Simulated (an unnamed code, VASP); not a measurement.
**Ta2Si: VASP beside the unnamed code**

File INCAR:

```
ALGO     = Fast           # electronic algorithm
EDIFF    = 1E-6           # SCF threshold, eV
EDIFFG   = -0.015         # ionic threshold
ENCUT    = 600            # plane-wave cutoff, eV
GGA      = PS             # functional
IBRION   = 2              # ionic algorithm
ISIF     = 3              # what is computed and relaxed
ISMEAR   = 0              # smearing method
LASPH    = T              # aspherical terms in the spheres
LCHARG   = F              # write CHGCAR
LREAL    = F              # projectors in reciprocal space
LWAVE    = F              # write WAVECAR
NELM     = 60             # most SCF steps
NSW      = 80             # ionic steps
PREC     = Accurate       # precision mode
SIGMA    = 0.1            # smearing width, eV
```

The input KPOINTS:

```
k-points
0
Gamma
  8 6 6
```

Contents of POSCAR:

```
Ta2Si
1.0
    0.0000000000      0.0000000000     -5.4916104175
   -4.9346046599     -2.8489953287      0.0000000000
    0.0000000000      5.6979906575      0.0000000000
Ta Si
6 3
Direct
    0.6901203589      0.6666666667      0.6666666667
    0.6901203589      1.0000000000      0.3333333333
    0.6901203589      0.3333333333      1.0000000000
    0.3098796411      0.3333333333      0.3333333333
    0.3098796411      0.6666666667      1.0000000000
    0.3098796411      1.0000000000      0.6666666667
    1.0000000000      0.6666666667      0.3333333333
    1.0000000000      1.0000000000      0.0000000000
    1.0000000000      0.3333333333      0.6666666667
```

Input for the unnamed code:

```yaml
crystal:
  lattice:
    - [0.0, 0.0, -5.4916104175]
    - [-4.9346046599, -2.8489953287, 0.0]
    - [0.0, 5.6979906575, 0.0]
  atoms:
    - { symbol: Ta, position: [0.6901203589, 0.6666666667, 0.6666666667] }
    - { symbol: Ta, position: [0.6901203589, 1.0, 0.3333333333] }
    - { symbol: Ta, position: [0.6901203589, 0.3333333333, 1.0] }
    - { symbol: Ta, position: [0.3098796411, 0.3333333333, 0.3333333333] }
    - { symbol: Ta, position: [0.3098796411, 0.6666666667, 1.0] }
    - { symbol: Ta, position: [0.3098796411, 1.0, 0.6666666667] }
    - { symbol: Si, position: [1.0, 0.6666666667, 0.3333333333] }
    - { symbol: Si, position: [1.0, 1.0, 0.0] }
    - { symbol: Si, position: [1.0, 0.3333333333, 0.6666666667] }
basis:
  ecutwfc: 420
kpoints:
  mp_grid: { grid: [8, 6, 6] }
hamiltonian:
  xc: pbesol
scf:
  occupations: { method: gaussian, width: 0.1 }
output:
  forces: true
  stress: true
  eigenvalues: true
relax:
  adjacent_minimum: "off"
  f_tol: 0.015
  max_steps: 60
  cell: { stress_tol: 0.15 }
```

Alike in both runs: task relaxation of cell and atoms; functional PBEsol; k mesh 8 × 6 × 6; occupations gaussian, width 0.1 eV; no spin polarisation.

|  | VASP | unnamed code |
| --- | --- | --- |
| version | VASP 6.6.1 | unnamed code |
| potentials or method | VASP PAW PBE potentials, release 64 (Ta_pv, Si) | scalar-relativistic, plane waves, PAW |
| plane-wave cutoff (eV) | 600 | 420 |
| valence electrons in the cell | 78 | 90 |

```csv
,VASP,unnamed code,unnamed code less VASP
"gap on the k mesh at the Fermi level, each at its own relaxed structure (eV)",none,none,-
relaxed volume (Å³/atom),17.19,17.16,-0.031
relaxed length of the cell vector where the two differ most in proportion (Å),5.701,5.695,-0.0059
```

VASP's potentials were made for PBE, not for PBEsol. A gap of «none» marks a metal or a gap that the smearing closes. VASP's potentials hold 78 valence electrons a cell and the unnamed code's 90, so a difference there can come from the potentials and not from the codes.

Neither program's run includes spin-orbit coupling.

Time and hardware:

- unnamed code: 21 s of wall time on 2 threads of an Intel Xeon 6975P-C (Granite Rapids), started by `dft run input.yaml --threads 2 --pin off --max-ram 5120MiB --backend cpu --events-out ev --progress --plain --runs-dir out`.

Each time is that of a single run on a host shared with other jobs, which can slow it. The unnamed code's time covers its whole relaxation, of 4 steps. The unnamed code was a development build. These times show the scale of the cost.
